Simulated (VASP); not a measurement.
# C64N (a cell with a defect) in VASP: single point with PBEsol

Aim: the single point of C64N (a cell with a defect) with PBEsol.

All numbers are computed with VASP 6.6.1; they aren't measurements. Logs are shortened: lines on timing, memory, paths and dates and some standing lists are left out, and cuts for length are marked.

## Step 1: The cell of the first run

The cell holds a defect, 65 atoms: a = 7.108 Å, b = 7.108 Å, c = 7.108 Å, α = 90.00°, β = 90.00°, γ = 90.00°.

## Step 2: Single point, PBEsol

INCAR reads:

```
PREC     = Accurate       # precision mode
ENCUT    = 520            # plane-wave cutoff, eV
EDIFF    = 1E-6           # SCF threshold, eV
ISMEAR   = -1             # smearing method
SIGMA    = 0.05           # smearing width, eV
LREAL    = Auto         
LASPH    = T              # aspherical terms in the spheres
NELM     = 100            # most SCF steps
ALGO     = Normal         # electronic algorithm
ISIF     = 2              # what is computed and relaxed
LWAVE    = F              # write WAVECAR
LCHARG   = T              # write CHGCAR
GGA      = PS             # functional
LELF     = T              # ELF
LVHAR    = T            
NELECT   = 264.0        
ISYM     = 0            
NBANDS   = 168            # bands
```

KPOINTS reads:

```
Automatic mesh
0
Gamma
  1 1 1
  0.25 0.25 0.25
```

POSCAR reads:

```
C64N
1.0
    7.1076060000      0.0000000000      0.0000000000
    0.0000000000      7.1076060000      0.0000000000
    0.0000000000      0.0000000000      7.1076060000
C N
64 1
Direct
    0.9973940000      0.9995990000      0.9994270000
    0.0021980000      0.0040350000      0.4996300000
    0.9997430000      0.5003850000      0.0009540000
    0.9943750000      0.5008830000      0.4998030000
    0.4996130000      0.9981340000      0.9992500000
    0.4980010000      0.9979610000      0.4999810000
    0.4970180000      0.4992920000      0.9999380000
    0.4648620000      0.4684360000      0.4680700000
    0.1234420000      0.1252300000      0.1254530000
    0.1235780000      0.1266970000      0.6231840000
    0.1218570000      0.6244170000      0.1231260000
    0.1229080000      0.6254920000      0.6258590000
    0.6232020000      0.1207500000      0.1206420000
    0.6228580000      0.1268340000      0.6248590000
    0.6230100000      0.6238830000      0.1284590000
    0.6546610000      0.6562990000      0.6581710000
    0.2468340000      0.2490140000      0.9968320000
    0.2436340000      0.2463270000      0.4965530000
    0.2497350000      0.7485890000      0.9997230000
    0.2474540000      0.7469680000      0.4974470000
    0.7471300000      0.2501930000      0.9987130000
    0.7428250000      0.2503250000      0.4954790000
    0.7492350000      0.7511340000      0.0039720000
    0.7664790000      0.7717730000      0.5061560000
    0.3696060000      0.3715330000      0.1223040000
    0.3646660000      0.3681050000      0.6216130000
    0.3751900000      0.8722290000      0.1264920000
    0.3759830000      0.8726200000      0.6252530000
    0.8728450000      0.3748050000      0.1244400000
    0.8685050000      0.3799020000      0.6255450000
    0.8737450000      0.8748860000      0.1282420000
    0.8850560000      0.8872060000      0.6276590000
    0.2479330000      0.9965990000      0.2492990000
    0.2496070000      0.9994000000      0.7482460000
    0.2392190000      0.4975350000      0.2423870000
    0.2485070000      0.4985500000      0.7473560000
    0.7477390000      0.9981930000      0.2508140000
    0.7505270000      0.0032220000      0.7517420000
    0.7454530000      0.4958360000      0.2492230000
    0.7573040000      0.5050130000      0.7673910000
    0.3712060000      0.1214910000      0.3723320000
    0.3746620000      0.1253620000      0.8732930000
    0.3555080000      0.6198200000      0.3654880000
    0.3754630000      0.6262900000      0.8743510000
    0.8720800000      0.1265130000      0.3751000000
    0.8736240000      0.1281160000      0.8749440000
    0.8735500000      0.6289340000      0.3773660000
    0.8804500000      0.6272800000      0.8836410000
    0.9946620000      0.2498940000      0.2490980000
    0.9964280000      0.2525880000      0.7476680000
    0.9983800000      0.7499740000      0.2500480000
    0.0005480000      0.7532530000      0.7532500000
    0.4951420000      0.2375150000      0.2377290000
    0.4976350000      0.2522230000      0.7468640000
    0.4972720000      0.7448960000      0.2543680000
    0.5012080000      0.7567570000      0.7583310000
    0.1189130000      0.3736780000      0.3736200000
    0.1231490000      0.3761930000      0.8730610000
    0.1241180000      0.8745110000      0.3756720000
    0.1260440000      0.8757960000      0.8759910000
    0.6165290000      0.3530140000      0.3563450000
    0.6253710000      0.3778040000      0.8754100000
    0.6274140000      0.8744520000      0.3800300000
    0.6262840000      0.8785810000      0.8792870000
    0.6137110000      0.5624140000      0.5091730000
```

Potentials or basis: VASP PAW PBE potentials, release 64 (C, N).

The run is started by

```console
$ cat potpaw_PBE.64/C/POTCAR potpaw_PBE.64/N/POTCAR > POTCAR
$ mpirun -np 1 vasp_std > vasp.out
```

OUTCAR:

```text
PREC = Accurate
   ENCUT = 520
   EDIFF = 1E-6
   ISMEAR = -1
   LREAL = Auto
   LASPH = T
   NELM = 100
   ISIF = 2
   GGA = PS
   NELECT = 264.0
   ISYM = 0

 ion  position               nearest neighbor table
   1  0.997  1.000  0.999-  60 1.54  46 1.55  31 1.55   9 1.55
   2  0.002  0.004  0.500-  32 1.49  10 1.51  59 1.54  45 1.55
   3  1.000  0.500  0.001-  48 1.49  11 1.51  58 1.54  29 1.54
   4  0.994  0.501  0.500-  47 1.52  30 1.53  57 1.55  12 1.56
   5  0.500  0.998  0.999-  64 1.50  13 1.51  27 1.55  42 1.55
   6  0.498  0.998  0.500-  28 1.53  63 1.53  41 1.55  14 1.55
[... 15 lines left out ...]
  22  0.743  0.250  0.495-  61 1.52  14 1.53  45 1.53  30 1.58
  23  0.749  0.751  0.004-  31 1.53  64 1.54  48 1.54  15 1.55
  24  0.766  0.772  0.506-  32 1.46  63 1.52  47 1.56  16 1.57  65 1.84
  25  0.370  0.372  0.122-  17 1.52  53 1.54  35 1.55   7 1.55
  26  0.365  0.368  0.622-   8 1.49  18 1.51  36 1.53  54 1.54
  27  0.375  0.872  0.126-  33 1.54  19 1.54  55 1.55   5 1.55
  28  0.376  0.873  0.625-   6 1.53  56 1.54  34 1.54  20 1.57
  29  0.873  0.375  0.124-  49 1.52  39 1.53   3 1.54  21 1.54
  30  0.869  0.380  0.626-   4 1.53  50 1.55  40 1.56  22 1.58
[... 28 lines left out ...]
  59  0.124  0.875  0.376-  33 1.53  20 1.53   2 1.54  51 1.54
  60  0.126  0.876  0.876-  52 1.52  19 1.54  34 1.54   1 1.54
  61  0.617  0.353  0.356-  53 1.46  22 1.52  39 1.57   8 1.57  65 1.84
  62  0.625  0.378  0.875-  40 1.51  21 1.53   7 1.54  54 1.57
  63  0.627  0.874  0.380-  24 1.52   6 1.53  37 1.53  55 1.58
  64  0.626  0.879  0.879-   5 1.50  56 1.51  23 1.54  38 1.54
  65  0.614  0.562  0.509-   8 1.28  16 1.29  24 1.84  61 1.84

IMPORTANT INFORMATION: All symmetrisations will be switched off!
NOSYMM: (Re-)initialisation of all symmetry stuff for point group C_1.

----------------------------------------------------------------------------------------

                                     Primitive cell

  volume of cell :     359.0625

  direct lattice vectors                    reciprocal lattice vectors
     7.107606000  0.000000000  0.000000000     0.140694349  0.000000000  0.000000000
     0.000000000  7.107606000  0.000000000     0.000000000  0.140694349  0.000000000
     0.000000000  0.000000000  7.107606000     0.000000000  0.000000000  0.140694349

  length of vectors
     7.107606000  7.107606000  7.107606000     0.140694349  0.140694349  0.140694349

  position of ions in fractional coordinates (direct lattice)
     0.997394000  0.999599000  0.999427000
     0.002198000  0.004035000  0.499630000
     0.999743000  0.500385000  0.000954000
     0.994375000  0.500883000  0.499803000
     0.499613000  0.998134000  0.999250000
     0.498001000  0.997961000  0.499981000
[... 57 lines left out ...]
     0.626284000  0.878581000  0.879287000
     0.613711000  0.562414000  0.509173000

  ion indices of the primitive-cell ions
   primitive index   ion index
                 1           1
                 2           2
                 3           3
                 4           4
                 5           5
                 6           6
[... 57 lines left out ...]
                64          64
                65          65

----------------------------------------------------------------------------------------

 KPOINTS: Automatic mesh

Automatic generation of k-mesh.
 Grid dimensions read from file:
 generate k-points for:    1    1    1

 Generating k-lattice:

  Cartesian coordinates                     Fractional coordinates (reciprocal lattice)
     0.140694349  0.000000000  0.000000000     1.000000000  0.000000000  0.000000000
     0.000000000  0.140694349  0.000000000     0.000000000  1.000000000  0.000000000
     0.000000000  0.000000000  0.140694349     0.000000000  0.000000000  1.000000000

  Length of vectors
     0.140694349  0.140694349  0.140694349

  Shift w.r.t. Gamma in fractional coordinates (k-lattice)
     0.250000000  0.250000000  0.250000000

 Subroutine IBZKPT returns following result:
 ===========================================

 Found      4 irreducible k-points:

 Following reciprocal coordinates:
            Coordinates               Weight
  0.250000  0.250000  0.250000      2.000000
 -0.250000  0.250000  0.250000      2.000000
 -0.250000 -0.250000  0.250000      2.000000
  0.250000 -0.250000  0.250000      2.000000
   k-points           NKPTS =      4   k-points in BZ     NKDIM =      4   number of bands    NBANDS=    168
   number of dos      NEDOS =    301   number of ions     NIONS =     65
   total plane-waves  NPLWV = 157464
   dimension x,y,z NGX =    54 NGY =   54 NGZ =   54
   dimension x,y,z NGXF=   108 NGYF=  108 NGZF=  108
   ions per type =              64   1
   NGX,Y,Z   is equivalent  to a cutoff of  12.63, 12.63, 12.63 a.u.
   NGXF,Y,Z  is equivalent  to a cutoff of  25.26, 25.26, 25.26 a.u.
 SYSTEM =  unknown system
   PREC   = accura    normal or accurate (medium, high low for compatibility)
   ISTART =      0    job   : 0-new  1-cont  2-samecut
   ICHARG =      2    charge: 1-file 2-atom 10-const
   ISPIN  =      1    spin polarized calculation?
   LNONCOLLINEAR =      F non collinear calculations
   LSORBIT =      F    spin-orbit coupling
   LASPH  =      T    aspherical Exc in radial PAW
   ENCUT  =  520.0 eV  38.22 Ry    6.18 a.u.  13.22 13.22 13.22*2*pi/ulx,y,z
   NELM   =    100;   NELMIN=  2; NELMDL= -5     # of ELM steps
   EDIFF  = 0.1E-05   stopping-criterion for ELM
   LREAL  =      T    real-space projection
   EDIFFG = 0.1E-04   stopping-criterion for IOM
   NSW    =      0    number of steps for IOM
   IBRION =     -1    ionic relax: 0-MD 1-quasi-New 2-CG
   NFREE  =      0    steps in history (QN), initial steepest desc. (CG)
   ISIF   =      2    stress and relaxation
   ISYM   =      0    0-nonsym 1-usesym 2-fastsym
   POTIM  = 0.5000    time-step for ionic-motion
   TEBEG  =    0.0;   TEEND  =   0.0 temperature during run
   PSTRESS=    0.0 pullay stress
   NELECT =     264.0000    total number of electrons
   NUPDOWN=      -1.0000    fix difference up-down
   EMIN   =  10.00;   EMAX   =-10.00  energy-range for DOS
   EFERMI =   0.00;   METHOD = LEGACY
   ISMEAR =    -1;   SIGMA  =   0.05  broadening in eV -4-tet -1-fermi 0-gaus
   EFERMI_NEDOS =   21; number of points for ismear=-14 and -15
   IALGO  =     38    algorithm
   IMIX   =      4    mixing-type and parameters
     AMIX     =   0.40;   BMIX     =  1.00
     AMIX_MAG =   1.60;   BMIX_MAG =  1.00
  volume/ion in A,a.u.               =       5.52        37.28
  Fermi-wavevector in a.u.,A,eV,Ry     =   1.477586  2.792233 29.705065  2.183261
  Thomas-Fermi vector in A             =   2.591972
   LORBIT       =      0    0 simple, 1 ext, 2 COOP (PROOUT), +10 PAW based schemes
   GGA     = PS    functional components
   LHFCALC =     F    Hartree Fock is set to
   AEXX    =    0.0000 exact exchange contribution
   IVDW    =     0    specifies the selected vdW correction
   LEPSILON=     F    determine dielectric tensor
   LRPA    =     F    only Hartree local field effects (RPA)
 non-spin polarized calculation
  energy-cutoff  :      520.00
  volume of cell :      359.06
 maximum number of plane-waves:      9651
 NGX is ok and might be reduce to    54

 number of electron     264.0000003 magnetization

 Free energy of the ion-electron system (eV)
  ---------------------------------------------------
  ext. energy  EPLUGINS =         0.00000000
  ---------------------------------------------------
  free energy    TOTEN  =      -572.40381968 eV

  energy without entropy =     -572.30112151  energy(sigma->0) =     -572.35247059

 E-fermi :  14.6465     XC(G=0): -13.6427

 val. band max:       14.6064388508   @ k =   0.2500  -0.2500   0.2500
 cond. band min:      14.7384402359   @ k =   0.2500   0.2500   0.2500
 fundamental gap:      0.1320013851
 Fermi energy:        14.6464641068

 k-point     1 :       0.2500    0.2500    0.2500
  band No.  band energies     occupation
      1     -11.5702      2.00000
      2     -10.7393      2.00000
      3     -10.2719      2.00000
      4     -10.2596      2.00000
      5      -9.5034      2.00000
      6      -9.1284      2.00000
[... 136 lines left out ...]
    143      16.3958      0.00000
    144      16.5461      0.00000

 k-point     2 :      -0.2500    0.2500    0.2500
  band No.  band energies     occupation
      1     -11.5795      2.00000
      2     -10.6458      2.00000
      3     -10.3720      2.00000
      4     -10.2657      2.00000
      5      -9.4709      2.00000
      6      -9.2341      2.00000
[... 136 lines left out ...]
    143      16.4584      0.00000
    144      16.4822      0.00000

 k-point     3 :      -0.2500   -0.2500    0.2500
  band No.  band energies     occupation
      1     -11.5795      2.00000
      2     -10.6460      2.00000
      3     -10.3716      2.00000
      4     -10.2658      2.00000
      5      -9.4712      2.00000
      6      -9.2337      2.00000
[... 136 lines left out ...]
    143      16.4591      0.00000
    144      16.4819      0.00000

 k-point     4 :       0.2500   -0.2500    0.2500
  band No.  band energies     occupation
      1     -11.5798      2.00000
      2     -10.6417      2.00000
      3     -10.3764      2.00000
      4     -10.2651      2.00000
      5      -9.4683      2.00000
      6      -9.2434      2.00000
[... 136 lines left out ...]
    143      16.4641      0.00000
    144      16.4996      0.00000
 [bands above 144 left out]

------------------------ aborting loop because EDIFF is reached ----------------------------------------

  FORCE on cell =-STRESS in cart. coord.  units (eV):
  Direction    XX          YY          ZZ          XY          YZ          ZX
  --------------------------------------------------------------------------------------
  -------------------------------------------------------------------------------------
  Total       78.2229047     81.7974662     78.2790897     11.5682028     11.4823134     10.3765329
  in kB      349.0394257    364.9895225    349.2901294     51.6186262     51.2353779     46.3012607
  external PRESSURE =     354.4396925 kB  Pullay stress =       0.0000000 kB

 VOLUME and BASIS-vectors are now :
 -----------------------------------------------------------------------------
  energy-cutoff  :      520.00
  volume of cell :      359.06
      direct lattice vectors                 reciprocal lattice vectors
     7.107606000  0.000000000  0.000000000     0.140694349  0.000000000  0.000000000
     0.000000000  7.107606000  0.000000000     0.000000000  0.140694349  0.000000000
     0.000000000  0.000000000  7.107606000     0.000000000  0.000000000  0.140694349

 POSITION                                       TOTAL-FORCE (eV/Angst)
 -----------------------------------------------------------------------------------
      7.08908      7.10476      7.10353         0.342249      0.339872      0.343693
      0.01562      0.02868      3.55117         0.185257      0.313653      0.297151
      7.10578      3.55654      0.00678         0.269635      0.210154      0.239099
      7.06763      3.56008      3.55240         0.321348      0.232714      0.267037
      3.55105      7.09434      7.10228         0.105605      0.311134      0.247133
      3.53959      7.09311      3.55367         0.088980      0.331817      0.212860
[... 57 lines left out ...]
      4.45138      6.24461      6.24963        -0.403334      0.086116     -0.008745
      4.36202      3.99742      3.61900        -0.286623      0.006815      0.296383
 -----------------------------------------------------------------------------------
    total drift:                               -0.036317     -0.035424     -0.007454

  FREE ENERGIE OF THE ION-ELECTRON SYSTEM (eV)
  ---------------------------------------------------
  free  energy   TOTEN  =      -572.4038196752 eV

  energy  without entropy=     -572.3011215076  energy(sigma->0) =     -572.35247059
```

Run time: 12 min. Hardware: 1 thread of Intel Xeon (Emerald Rapids), shared host; peak memory 0.46 GiB.

Results:

| Property | Result |
| --- | --- |
| Free energy | -572.4038 eV |
| Largest force | 0.673 eV/Å |

Forces in eV/Å, atoms in the order of the input:
```
C    0.342  0.340  0.344
C    0.185  0.314  0.297
C    0.270  0.210  0.239
C    0.321  0.233  0.267
C    0.106  0.311  0.247
C    0.089  0.332  0.213
C    0.073  0.134  0.307
C    0.139 -0.037  0.035
C   -0.347 -0.351 -0.340
C   -0.225 -0.303 -0.095
C   -0.241 -0.228 -0.274
C   -0.305 -0.142 -0.089
C   -0.319 -0.318 -0.188
C   -0.201 -0.336 -0.089
C   -0.257 -0.223 -0.326
C   -0.004  0.050 -0.159
C    0.013 -0.098  0.209
C    0.005 -0.120  0.399
C    0.007  0.045  0.261
C    0.052 -0.005  0.484
C    0.196 -0.112  0.265
C    0.122 -0.124  0.365
C    0.124 -0.071  0.310
C   -0.017 -0.348  0.576
C    0.176  0.131 -0.354
C    0.009 -0.098 -0.208
C   -0.010  0.085 -0.212
C    0.030  0.001 -0.193
C   -0.049  0.049 -0.233
C    0.012  0.029 -0.053
C    0.000  0.077 -0.251
C    0.150  0.280 -0.006
C    0.056  0.218 -0.057
C    0.040  0.285 -0.017
C   -0.066  0.198  0.020
C    0.131  0.386  0.009
C    0.086  0.315 -0.112
C    0.063  0.309 -0.102
C    0.076  0.193 -0.060
C    0.300  0.413 -0.241
C    0.091 -0.298 -0.060
C    0.002 -0.271 -0.044
C    0.240 -0.424 -0.302
C   -0.012 -0.392 -0.120
C    0.116 -0.299 -0.082
C    0.050 -0.217 -0.062
C    0.074 -0.197 -0.071
C   -0.014 -0.199  0.067
C    0.221 -0.074  0.003
C    0.187 -0.088 -0.004
C    0.235 -0.052  0.046
C    0.348 -0.127 -0.183
C    0.006 -0.279 -0.144
C    0.185 -0.004 -0.030
C    0.058 -0.021 -0.022
C    0.211  0.090 -0.034
C   -0.299  0.074 -0.127
C   -0.253 -0.040  0.008
C   -0.260  0.131 -0.175
C   -0.228  0.098 -0.002
C   -0.541  0.335  0.029
C   -0.482  0.007 -0.049
C   -0.382  0.128 -0.119
C   -0.403  0.086 -0.009
N   -0.287  0.007  0.296
```

Caveat: the cell carries a net charge on a neutralising background, which shifts energy and pressure; the cell is charged against a uniform background, so pressure and absolute levels hang on convention; the PAW data sets were made with another functional, which shifts forces and pressure a little.
